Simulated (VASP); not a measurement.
# HgTe (Cmcm) in VASP: further runs, part 2 of 2

VASP 6.6.1. The steps go on from the part before.

## (3) Single point, PBEsol

This run uses another cell than the first one, of 29.16 Å³/atom.

File INCAR:

```
SYSTEM = HgTe
PREC = Accurate
ENCUT = 500
EDIFF = 1E-6
ISMEAR = -1
SIGMA = 0.1
LREAL = .False.
LASPH = .True.
NELM = 120
ALGO = Normal
ISIF = 2
LWAVE = .False.
LCHARG = .False.
GGA = PS
NBANDS = 26
GGA_COMPAT = .False.
```

File KPOINTS:

```
Automatic mesh
0
Gamma
  3 3 2
  0 0 0
```

File POSCAR:

```
HgTe
1.0
    3.1869690054     -3.2203977701      0.0000000000
    3.1869690054      3.2203977701      0.0000000000
    0.0000000000      0.0000000000      5.6823178993
Hg Te
2 2
Direct
    0.2598454440      0.7401545560      0.7500000000
    0.7401545560      0.2598454440      0.2500000000
    0.7756928597      0.2243071403      0.7500000000
    0.2243071403      0.7756928597      0.2500000000
```

Potentials or basis: VASP PAW PBE potentials, release 64 (Hg, Te).

Command:

```bash
$ cat potpaw_PBE.64/Hg/POTCAR potpaw_PBE.64/Te/POTCAR > POTCAR
$ mpirun -np 1 vasp_std > vasp.out
```

It took 24 s on 1 thread of Intel Xeon 8481C, shared host; peak memory 0.23 GiB.

Results (log left out):

- Free energy: -8.5595 eV
- Pressure: -1.8 GPa
- Largest force: 0.007 eV/Å
- Band gap on the k mesh: zero (bands 18 and 19 overlap by 1.10 eV)

Forces in eV/Å, atoms in the order of the input:
```
Hg   0.000 -0.007  0.000
Hg   0.000  0.007  0.000
Te   0.000 -0.004  0.000
Te   0.000  0.004  0.000
```

Stress tensor (GPa, compression positive):
```
-1.87  0.00  0.00
 0.00 -1.88  0.00
 0.00  0.00 -1.74
```

Levels at points of the mesh, in eV from the Fermi level:
```tsv
k point	band 16	band 17	band 18	band 19	band 20	band 21
(0.00, 0.00, 0.00)	-2.31	-1.12	-0.87	-0.39	-0.22	4.61
(0.00, 0.00, 0.50)	-1.27	-1.22	-1.22	2.28	2.28	5.29
```

Caveat: the k points lie up to 0.55 Å⁻¹ apart, too coarse for converged energies and pressures of a metal; the PAW data sets were made with another functional, which shifts forces and pressure a little; spin-orbit coupling is left out, which moves the levels of the heavy elements.

## (4) Relaxation of cell and atoms, PBEsol, target pressure 10 GPa, at which the enthalpy is minimised

File INCAR:

```
ALGO = Normal
EDIFF = 1E-7
EDIFFG = -0.01
ENCUT = 500
GGA = PS
GGA_COMPAT = F
IBRION = 2
ISIF = 3
ISMEAR = -1
LASPH = T
LCHARG = F
LREAL = F
LWAVE = F
NELM = 120
NELMIN = 4
NSW = 80
PREC = Accurate
PSTRESS = 100.0
SIGMA = 0.1
```

File KPOINTS:

```
k-points
0
Gamma
  3 3 2
```

File POSCAR:

```
HgTe
1.0
    2.9925180000     -3.4669290000      0.0000000000
    2.9925180000      3.4669290000      0.0000000000
    0.0000000000      0.0000000000      5.7981570000
Hg Te
2 2
Direct
    0.3430500000      0.6569500000      0.7500000000
    0.6569500000      0.3430500000      0.2500000000
    0.7848090000      0.2151910000      0.7500000000
    0.2151910000      0.7848090000      0.2500000000
```

Command:

```bash
$ cat potpaw_PBE.64/Hg/POTCAR potpaw_PBE.64/Te/POTCAR > POTCAR
$ mpirun -np 1 vasp_std > vasp.out
```

It took 8.8 min on 1 thread of Intel Xeon 8481C, shared host; peak memory 0.25 GiB.

The run converged. Its results:

```
Free energy                                                : -8.1615 eV
Relaxed volume                                             : 23.38 Å³/atom
Relaxed cell                                               : a = 4.262 Å, b = 4.262 Å, c = 5.161 Å, α = 90.00°, β = 90.00°, γ = 93.82°
Space group after relaxing (to 0.1 Å)                      : Cmcm (No. 63)
Energy change on relaxing (the run minimises the enthalpy) : +27.4 meV/atom
Ionic steps                                                : 47
Pressure after relaxing                                    : 10.0 GPa
Largest force after relaxing                               : 0.004 eV/Å
Band gap on the k mesh                                     : zero (bands 18 and 19 overlap by 1.27 eV)
```

Forces in eV/Å, atoms in the order of the input:
```
Hg   0.000  0.004  0.000
Hg   0.000 -0.004  0.000
Te   0.000 -0.004  0.000
Te   0.000  0.004  0.000
```

Step by step:
```tsv
step	energy change (eV)	largest force (eV/Å)	pressure (GPa)	volume (Å³)
1	0.0000	0.1528	-2.89	120.31
3	0.2399	0.7003	9.36	99.44
5	0.2966	0.7550	10.32	98.50
7	0.3422	1.2576	12.32	94.65
9	0.2029	0.4504	10.40	95.27
11	0.0667	0.1574	9.18	95.81
13	0.0969	0.1571	9.83	95.23
15	0.1122	0.1484	10.19	94.94
17	0.0845	0.1258	9.76	95.32
19	0.0888	0.2703	9.66	95.08
21	0.0939	0.3287	9.62	94.98
23	0.1143	0.3647	9.95	94.53
25	0.2313	0.4597	11.53	92.55
27	0.1692	0.4041	10.69	93.37
29	0.1208	0.4856	9.28	93.86
31	0.1328	0.3592	9.93	93.45
33	0.1749	0.1044	11.00	92.55
35	0.1127	0.0468	9.91	93.48
37	0.1179	0.0293	10.04	93.39
39	0.1083	0.0369	9.89	93.54
41	0.1182	0.0255	10.13	93.37
43	0.1063	0.0204	9.97	93.56
45	0.1089	0.0142	9.99	93.52
47	0.1094	0.0040	9.99	93.51
```

Final structure:
```
Hg Te
1.0
     2.91129   -3.11207    0.00000
     2.91129    3.11207    0.00000
     0.00000    0.00000    5.16057
Hg Te
2 2
Direct
  0.36465 0.63535 0.75000
  0.63535 0.36465 0.25000
  0.84155 0.15845 0.75000
  0.15845 0.84155 0.25000
```

Levels at points of the mesh, in eV from the Fermi level:
```tsv
k point	band 14	band 15	band 16	band 17	band 18	band 19	band 20	band 21	band 22
(0.00, 0.00, 0.00)	-3.90	-3.20	-2.59	-1.91	-0.06	0.69	0.84	4.57	4.76
(0.00, 0.00, 0.50)	-3.64	-2.59	-2.59	-2.29	-2.29	2.00	2.00	4.83	4.83
```

Caveat: the k points lie up to 0.61 Å⁻¹ apart in the final cell, too coarse for converged energies and pressures of a metal; the cell is relaxed towards a set pressure, so the run minimises the enthalpy, not the energy; the volume moved by over 15 % at a fixed basis, so the end points are rough; the PAW data sets were made with another functional, which shifts forces and pressure a little; spin-orbit coupling is left out, which moves the levels of the heavy elements.

## (5) Single point, PBEsol

This run uses another cell than the first one, of 27.74 Å³/atom.

File INCAR:

```
SYSTEM = HgTe
  PREC = Accurate
  ENCUT = 500
  EDIFF = 1E-6
  ISMEAR = -1
  SIGMA = 0.1
  LREAL = .False.
  LASPH = .True.
  NELM = 120
  ALGO = Normal
  ISIF = 2
  LWAVE = .False.
  LCHARG = .False.
  GGA = PS
  NBANDS = 26
  GGA_COMPAT = .False.
```

File KPOINTS:

```
Automatic mesh
0
Gamma
  3 3 2
  0 0 0
```

File POSCAR:

```
HgTe
1.0
    3.1237242585     -3.1507781776      0.0000000000
    3.1237242585      3.1507781776      0.0000000000
    0.0000000000      0.0000000000      5.6368638872
Hg Te
2 2
Direct
    0.2685489142      0.7314510858      0.7500000000
    0.7314510858      0.2685489142      0.2500000000
    0.7775538420      0.2224461580      0.7500000000
    0.2224461580      0.7775538420      0.2500000000
```

Command:

```bash
$ cat potpaw_PBE.64/Hg/POTCAR potpaw_PBE.64/Te/POTCAR > POTCAR
$ mpirun -np 1 vasp_std > vasp.out
```

It took 21 s on 1 thread of Intel Xeon 8481C, shared host; peak memory 0.2 GiB.

Results (log left out):

```yaml
Free_energy: -8.5913 eV
Pressure: 0.2 GPa
Largest_force: 0.007 eV/Å
Band_gap_on_the_k_mesh: zero (bands 18 and 19 overlap by 1.18 eV)
```

Forces in eV/Å, atoms in the order of the input:
```
Hg   0.000 -0.006  0.000
Hg   0.000  0.006  0.000
Te   0.000 -0.007  0.000
Te   0.000  0.007  0.000
```

Stress tensor (GPa, compression positive):
```
0.17 0.00 0.00
0.00 0.16 0.00
0.00 0.00 0.30
```

Levels at points of the mesh, in eV from the Fermi level:
| k point | band 16 | band 17 | band 18 | band 19 | band 20 | band 21 |
| --- | --- | --- | --- | --- | --- | --- |
| (0.00, 0.00, 0.00) | -2.55 | -1.10 | -0.70 | -0.51 | -0.31 | 4.56 |
| (0.00, 0.00, 0.50) | -1.43 | -1.40 | -1.40 | 2.14 | 2.14 | 5.26 |

Caveat: the k points lie up to 0.56 Å⁻¹ apart, too coarse for converged energies and pressures of a metal; the PAW data sets were made with another functional, which shifts forces and pressure a little; spin-orbit coupling is left out, which moves the levels of the heavy elements.

## (6) The runs side by side

| task | cell | gap on the mesh (eV) | pressure (GPa) | largest force (eV/Å) |
| --- | --- | --- | --- | --- |
| relaxation of cell and atoms | relaxed to 5 GPa from a = 4.580, b = 4.580, c = 5.798 Å, angles 90.0, 90.0, 98.4°, 4 atoms, atomic positions A | none | 5.0 | - |
| single point | a = 4.531, b = 4.531, c = 5.682 Å, angles 90.0, 90.0, 90.6°, 4 atoms, atomic positions B | none | -1.8 | 0.01 |
| relaxation of cell and atoms | relaxed to 10 GPa from a = 4.580, b = 4.580, c = 5.798 Å, angles 90.0, 90.0, 98.4°, 4 atoms, atomic positions A | none | 10.0 | - |
| single point | a = 4.437, b = 4.437, c = 5.637 Å, angles 90.0, 90.0, 90.5°, 4 atoms, atomic positions C | none | 0.2 | 0.01 |

Alike in all rows: level PBEsol; potentials or basis VASP PAW PBE potentials, release 64 (Hg, Te); no spin polarisation; k mesh 3 × 3 × 2; cutoff (eV) 500; smearing fermi-dirac 0.1 eV.

Caveats: all runs use coarse meshes; the PAW data sets were made with another functional, which shifts forces and pressure a little; spin-orbit coupling is left out, which moves the levels of the heavy elements; the cell is relaxed towards a set pressure, so the run minimises the enthalpy, not the energy (at least some runs); the volume moved by over 15 % at a fixed basis, so the end points are rough (at least some runs).

Absolute energies hang on the potentials; compare differences alone.
